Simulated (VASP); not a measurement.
# Ga3Sb (I4/mmm) in VASP: a series of runs

Ga3Sb is run at these levels: PBE+D3(BJ); tasks: single point.

Program: VASP 6.6.1. These are calculated values, not measurements. Logs are shortened: lines on timing, memory, paths and dates and some standing lists are left out, and cuts for length are marked.

### Step 1. The cell of the first run

It takes space group I4/mmm (No. 139, tetragonal). Conventional cell: a = 4.838 Å, b = 4.838 Å, c = 7.422 Å, α = 90.00°, β = 90.00°, γ = 90.00°. Within 4.0 Å of Ga (site symmetry -4m2) lie 10 Ga at 3.05 to 3.71 Å and 4 Sb at 3.05 Å. Ga (site symmetry 4/mmm) has 8 Ga at 3.05 Å and 6 Sb at 3.42 to 3.71 Å within 4.0 Å. Within 4.0 Å of Sb (site symmetry 4/mmm) lie 14 Ga at 3.05 to 3.71 Å.

### Step 2. Single point, PBE+D3(BJ) (21.71 Å³/atom)

The input, INCAR:

```
PREC = Accurate ; ENCUT = 520
EDIFF = 1E-7 ; ISMEAR = 0
SIGMA = 0.15 ; LREAL = F
LASPH = T ; NELM = 80
ALGO = Fast ; ISIF = 2
LWAVE = F ; LCHARG = T
GGA = PE ; IVDW = 12
LELF = T ; LVHAR = T
NBANDS = 30
```

The input, KPOINTS:

```
Automatic mesh
0
Gamma
  14 14 14
```

The input, POSCAR:

```
Ga3Sb
1.0
   -2.4189076334      2.4189076334      3.7110880911
    2.4189076334     -2.4189076334      3.7110880911
    2.4189076334      2.4189076334     -3.7110880911
Ga Sb
3 1
Direct
    0.7500000000      0.2500000000      0.5000000000
    0.2500000000      0.7500000000      0.5000000000
    0.5000000000      0.5000000000      0.0000000000
    0.0000000000      0.0000000000      0.0000000000
```

Potentials or basis: VASP PAW PBE potentials, release 64 (Ga_d, Sb).

Started as:

```bash
$ cat potpaw_PBE.64/Ga_d/POTCAR potpaw_PBE.64/Sb/POTCAR > POTCAR
$ mpirun -np 1 vasp_std > vasp.out
```

OUTCAR:

```text
PREC = Accurate
   ENCUT = 520
   EDIFF = 1E-7
   ISMEAR = 0
   LREAL = F
   LASPH = T
   NELM = 80
   ISIF = 2
   GGA = PE
   IVDW = 12
 IVDW          = 12

 ion  position               nearest neighbor table
   1  0.750  0.250  0.500-   4 3.05   4 3.05   4 3.05   4 3.05
   2  0.250  0.750  0.500-   4 3.05   4 3.05   4 3.05   4 3.05
   3  0.500  0.500  0.000-
   4  0.000  0.000  0.000-   1 3.05   2 3.05   1 3.05   2 3.05   1 3.05   2 3.05   1 3.05   2 3.05

  LATTYP: Found a body centered tetragonal cell.
 ALAT       =     4.8378152668
 C/A-ratio  =     1.5342000000

  Lattice vectors:

 A1 = (  -2.4189076334,   2.4189076334,   3.7110880911)
 A2 = (   2.4189076334,  -2.4189076334,   3.7110880911)
 A3 = (   2.4189076334,   2.4189076334,  -3.7110880911)

Analysis of symmetry for initial positions (statically):
=====================================================================
 Subroutine PRICEL returns:
 Original cell was already a primitive cell.

 Routine SETGRP: Setting up the symmetry group for a
 body centered tetragonal supercell.

 Subroutine GETGRP returns: Found 16 space group operations
 (whereof 16 operations were pure point group operations)
 out of a pool of 16 trial point group operations.

The static configuration has the point symmetry D_4h.

Analysis of symmetry for dynamics (positions and initial velocities):
=====================================================================
 Subroutine PRICEL returns:
 Original cell was already a primitive cell.

 Routine SETGRP: Setting up the symmetry group for a
 body centered tetragonal supercell.

 Subroutine GETGRP returns: Found 16 space group operations
 (whereof 16 operations were pure point group operations)
 out of a pool of 16 trial point group operations.

The dynamic configuration has the point symmetry D_4h.

 Subroutine INISYM returns: Found 16 space group operations
 (whereof 16 operations are pure point group operations),
 and found     1 'primitive' translations

----------------------------------------------------------------------------------------

                                     Primitive cell

  volume of cell :      86.8560

  direct lattice vectors                    reciprocal lattice vectors
    -2.418907633  2.418907633  3.711088091     0.000000000  0.206704875  0.134731375
     2.418907633 -2.418907633  3.711088091     0.206704875  0.000000000  0.134731375
     2.418907633  2.418907633 -3.711088091     0.206704875  0.206704875  0.000000000

  length of vectors
     5.047217362  5.047217362  5.047217362     0.246737611  0.246737611  0.292324838

  position of ions in fractional coordinates (direct lattice)
     0.750000000  0.250000000  0.500000000
     0.250000000  0.750000000  0.500000000
     0.500000000  0.500000000  0.000000000
     0.000000000  0.000000000  0.000000000

  ion indices of the primitive-cell ions
   primitive index   ion index
                 1           1
                 2           2
                 3           3
                 4           4

----------------------------------------------------------------------------------------

 KPOINTS: Automatic mesh

Automatic generation of k-mesh.
 Grid dimensions read from file:
 generate k-points for:   14   14   14

 Generating k-lattice:

  Cartesian coordinates                     Fractional coordinates (reciprocal lattice)
     0.000000000  0.014764634  0.009623670     0.071428571  0.000000000  0.000000000
     0.014764634  0.000000000  0.009623670     0.000000000  0.071428571  0.000000000
     0.014764634  0.014764634  0.000000000     0.000000000  0.000000000  0.071428571

  Length of vectors
     0.017624115  0.017624115  0.020880346

  Shift w.r.t. Gamma in fractional coordinates (k-lattice)
     0.000000000  0.000000000  0.000000000

 Subroutine IBZKPT returns following result:
 ===========================================

 Found    244 irreducible k-points:

 Following reciprocal coordinates:
            Coordinates               Weight
  0.000000  0.000000  0.000000      1.000000
  0.071429  0.000000  0.000000      8.000000
  0.142857  0.000000  0.000000      8.000000
  0.214286  0.000000  0.000000      8.000000
  0.285714  0.000000  0.000000      8.000000
  0.357143  0.000000  0.000000      8.000000
[... 16 lines left out ...]
  0.214286  0.142857  0.000000     16.000000
  0.285714  0.142857 -0.000000     16.000000
 [... further k-points ...]
   k-points           NKPTS =    244   k-points in BZ     NKDIM =    244   number of bands    NBANDS=     30
   number of dos      NEDOS =    301   number of ions     NIONS =      4
   total plane-waves  NPLWV =  64000
   dimension x,y,z NGX =    40 NGY =   40 NGZ =   40
   dimension x,y,z NGXF=    80 NGYF=   80 NGZF=   80
   ions per type =               3   1
   NGX,Y,Z   is equivalent  to a cutoff of  13.18, 13.18, 13.18 a.u.
   NGXF,Y,Z  is equivalent  to a cutoff of  26.35, 26.35, 26.35 a.u.
 SYSTEM =  unknown system
   PREC   = accura    normal or accurate (medium, high low for compatibility)
   ISTART =      0    job   : 0-new  1-cont  2-samecut
   ICHARG =      2    charge: 1-file 2-atom 10-const
   ISPIN  =      1    spin polarized calculation?
   LNONCOLLINEAR =      F non collinear calculations
   LSORBIT =      F    spin-orbit coupling
   LASPH  =      T    aspherical Exc in radial PAW
   ENCUT  =  520.0 eV  38.22 Ry    6.18 a.u.   9.38  9.38  9.38*2*pi/ulx,y,z
   NELM   =     80;   NELMIN=  2; NELMDL= -5     # of ELM steps
   EDIFF  = 0.1E-06   stopping-criterion for ELM
   LREAL  =      F    real-space projection
   EDIFFG = 0.1E-05   stopping-criterion for IOM
   NSW    =      0    number of steps for IOM
   IBRION =     -1    ionic relax: 0-MD 1-quasi-New 2-CG
   NFREE  =      0    steps in history (QN), initial steepest desc. (CG)
   ISIF   =      2    stress and relaxation
   ISYM   =      2    0-nonsym 1-usesym 2-fastsym
   POTIM  = 0.5000    time-step for ionic-motion
   TEBEG  =    0.0;   TEEND  =   0.0 temperature during run
   PSTRESS=    0.0 pullay stress
   NELECT =      44.0000    total number of electrons
   NUPDOWN=      -1.0000    fix difference up-down
   EMIN   =  10.00;   EMAX   =-10.00  energy-range for DOS
   EFERMI =   0.00;   METHOD = LEGACY
   ISMEAR =     0;   SIGMA  =   0.15  broadening in eV -4-tet -1-fermi 0-gaus
   EFERMI_NEDOS =   21; number of points for ismear=-14 and -15
   IALGO  =     68    algorithm
   IMIX   =      4    mixing-type and parameters
     AMIX     =   0.40;   BMIX     =  1.00
     AMIX_MAG =   1.60;   BMIX_MAG =  1.00
  volume/ion in A,a.u.               =      21.71       146.53
  Fermi-wavevector in a.u.,A,eV,Ry     =   1.305046  2.466179 23.172691  1.703145
  Thomas-Fermi vector in A             =   2.435941
   LORBIT       =      0    0 simple, 1 ext, 2 COOP (PROOUT), +10 PAW based schemes
   GGA     = PE    functional components
   LHFCALC =     F    Hartree Fock is set to
   AEXX    =    0.0000 exact exchange contribution
   IVDW    =    12    specifies the selected vdW correction
   LEPSILON=     F    determine dielectric tensor
   LRPA    =     F    only Hartree local field effects (RPA)
 non-spin polarized calculation
 RMM-DIIS sequential band-by-band and
 Gauss-broadening in eV      SIGMA  =   0.15
  energy-cutoff  :      520.00
  volume of cell :       86.86
 maximum number of plane-waves:      2362
 NGX is ok and might be reduce to    40

 number of electron      44.0000022 magnetization

 Free energy of the ion-electron system (eV)
  ---------------------------------------------------
  ext. energy  EPLUGINS =         0.00000000
  ---------------------------------------------------
  free energy    TOTEN  =       -12.53854990 eV

  energy without entropy =      -12.51704040  energy(sigma->0) =      -12.52779515

 E-fermi :   6.1853     XC(G=0): -10.5705

 val. band max:        6.1838037133   @ k =  -0.4286   0.4286   0.2857
 cond. band min:       6.1884702450   @ k =  -0.3571  -0.3571   0.0714
 fundamental gap:      0.0046665317
 Fermi energy:         6.1852656299

 k-point     1 :       0.0000    0.0000    0.0000
  band No.  band energies     occupation
      1      -8.7745      2.00000
      2      -8.7647      2.00000
      3      -8.7470      2.00000
      4      -8.7470      2.00000
      5      -8.7357      2.00000
      6      -8.7207      2.00000
[... 22 lines left out ...]
     29      10.7940      0.00000
     30      11.3602      0.00000

 k-point     2 :       0.0714    0.0000    0.0000
  band No.  band energies     occupation
      1      -8.7729      2.00000
      2      -8.7634      2.00000
      3      -8.7509      2.00000
      4      -8.7495      2.00000
      5      -8.7395      2.00000
      6      -8.7163      2.00000
[... 22 lines left out ...]
     29      11.0269      0.00000
     30      11.6092      0.00000

 k-point     3 :       0.1429    0.0000    0.0000
  band No.  band energies     occupation
      1      -8.7687      2.00000
      2      -8.7619      2.00000
      3      -8.7553      2.00000
      4      -8.7549      2.00000
      5      -8.7457      2.00000
      6      -8.7078      2.00000
[... 22 lines left out ...]
     29      11.6450      0.00000
     30      12.2616      0.00000

 k-point     4 :       0.2143    0.0000    0.0000
  band No.  band energies     occupation
      1      -8.7656      2.00000
      2      -8.7651      2.00000
      3      -8.7571      2.00000
      4      -8.7538      2.00000
      5      -8.7480      2.00000
      6      -8.6987      2.00000
[... 616 lines left out ...]
     29      12.0032      0.00000
     30      12.5820      0.00000

 k-point    23 :       0.2143    0.1429    0.0000
  band No.  band energies     occupation
      1      -8.7814      2.00000
      2      -8.7601      2.00000
      3      -8.7527      2.00000
      4      -8.7511      2.00000
      5      -8.7439      2.00000
      6      -8.6985      2.00000
[... 22 lines left out ...]
     29      11.3500      0.00000
     30      12.7144      0.00000

 k-point    24 :       0.2857    0.1429   -0.0000
  band No.  band energies     occupation
      1      -8.7831      2.00000
      2      -8.7613      2.00000
      3      -8.7564      2.00000
      4      -8.7430      2.00000
      5      -8.7349      2.00000
      6      -8.6892      2.00000
[... 22 lines left out ...]
     29      11.9794      0.00000
     30      13.2676      0.00000

 [... further k-points ...]

------------------------ aborting loop because EDIFF is reached ----------------------------------------

 Edisp (eV)   -1.36980

 E8    (eV) :    -0.6355

  FORCE on cell =-STRESS in cart. coord.  units (eV):
  Direction    XX          YY          ZZ          XY          YZ          ZX
  --------------------------------------------------------------------------------------
  -------------------------------------------------------------------------------------
  Total      -1.11195    -1.11195    -1.03835     0.00000    -0.00000     0.00000
  in kB     -20.51136   -20.51136   -19.15379     0.00000    -0.00000     0.00000
  external pressure =      -20.06 kB  Pullay stress =        0.00 kB

 VOLUME and BASIS-vectors are now :
 -----------------------------------------------------------------------------
  energy-cutoff  :      520.00
  volume of cell :       86.86
      direct lattice vectors                 reciprocal lattice vectors
    -2.418907633  2.418907633  3.711088091     0.000000000  0.206704875  0.134731375
     2.418907633 -2.418907633  3.711088091     0.206704875  0.000000000  0.134731375
     2.418907633  2.418907633 -3.711088091     0.206704875  0.206704875  0.000000000

 POSITION                                       TOTAL-FORCE (eV/Angst)
 -----------------------------------------------------------------------------------
      0.00000      2.41891      1.85554         0.000000     -0.000000     -0.000000
      2.41891      0.00000      1.85554        -0.000000      0.000000     -0.000000
      0.00000      0.00000      3.71109         0.000000     -0.000000      0.000000
      0.00000      0.00000      0.00000         0.000000     -0.000000      0.000000
 -----------------------------------------------------------------------------------
    total drift:                               -0.000000     -0.000000      0.000000

  FREE ENERGIE OF THE ION-ELECTRON SYSTEM (eV)
  ---------------------------------------------------
  free  energy   TOTEN  =       -13.9083542400 eV

  energy  without entropy=      -13.8868447460  energy(sigma->0) =      -13.89759949
```

Wall time 6.8 min (1 thread of Intel Xeon 6975P-C (Granite Rapids), shared host); peak memory 0.65 GiB.

What came out:

- Free energy: -13.9084 eV
- Pressure: -2.0 GPa
- Band gap on the k mesh: zero (bands 22 and 23 overlap by 4.07 eV)
- Dispersion energy per atom: -0.342 eV

Levels at points of the mesh, in eV from the Fermi level:
| k point | band 20 | band 21 | band 22 | band 23 | band 24 | band 25 |
| --- | --- | --- | --- | --- | --- | --- |
| (0.00, 0.00, 0.00) | -1.82 | -1.77 | -0.66 | -0.51 | -0.51 | -0.18 |
| (0.50, 0.00, 0.00) | -2.38 | -2.31 | -1.31 | -0.98 | 1.78 | 2.69 |
| (0.50, 0.50, 0.00) | -4.49 | -4.36 | 2.38 | 2.68 | 3.29 | 3.35 |
| (0.50, 0.50, 0.50) | -4.15 | -4.15 | 3.08 | 3.44 | 3.44 | 4.49 |

Caveat: spin-orbit coupling is left out, which moves the levels of the heavy elements.

### Step 3. Single point, PBE+D3(BJ) (21.71 Å³/atom)

The input, INCAR:

```
PREC     = Accurate       # precision mode
ENCUT    = 520            # plane-wave cutoff, eV
EDIFF    = 1E-6           # SCF threshold, eV
ISMEAR   = 0              # smearing method
SIGMA    = 0.15           # smearing width, eV
LREAL    = F              # projectors in reciprocal space
LASPH    = T              # aspherical terms in the spheres
NELM     = 100            # most SCF steps
ALGO     = Fast           # electronic algorithm
ISIF     = 2              # what is computed and relaxed
LWAVE    = F              # write WAVECAR
LCHARG   = F              # write CHGCAR
GGA      = PE             # functional
IVDW     = 12             # dispersion correction
NBANDS   = 30             # bands
```

The input, KPOINTS:

```
regular mesh
0
Gamma
  14 14 14
```

The input, POSCAR:

```
Ga3Sb
1.0
   -2.2765463944      2.2765463944      4.1897375855
    2.2765463944     -2.2765463944      4.1897375855
    2.2765463944      2.2765463944     -4.1897375855
Ga Sb
3 1
Direct
    0.7500000000      0.2500000000      0.5000000000
    0.2500000000      0.7500000000      0.5000000000
    0.5000000000      0.5000000000      0.0000000000
    0.0000000000      0.0000000000      0.0000000000
```

Potentials or basis: VASP PAW PBE potentials, release 64 (Ga_d, Sb).

Started as:

```bash
$ cat potpaw_PBE.64/Ga_d/POTCAR potpaw_PBE.64/Sb/POTCAR > POTCAR
$ mpirun -np 1 vasp_std > vasp.out
```

Run time: 4.9 min. Hardware: 1 thread of Intel Xeon 6975P-C (Granite Rapids), shared host; peak memory 0.64 GiB.

It converged, with:

- Free energy: -13.9638 eV
- Pressure: -1.9 GPa
- Band gap on the k mesh: zero (bands 22 and 23 overlap by 4.39 eV)
- Dispersion energy per atom: -0.343 eV

Levels at points of the mesh, in eV from the Fermi level:
```csv
k point,band 19,band 20,band 21,band 22,band 23,band 24,band 25,band 26
"(0.00, 0.00, 0.00)",-2.63,-2.18,-1.90,-1.90,-0.53,-0.53,0.17,0.43
"(0.50, 0.00, 0.00)",-4.44,-1.72,-1.44,-0.96,-0.36,1.84,2.86,3.39
"(0.50, 0.50, 0.00)",-5.23,-4.72,-4.33,1.01,1.06,1.55,1.81,5.69
"(0.50, 0.50, 0.50)",-3.63,-3.63,-3.51,2.61,3.69,3.69,4.10,5.03
```

Caveat: spin-orbit coupling is left out, which moves the levels of the heavy elements.
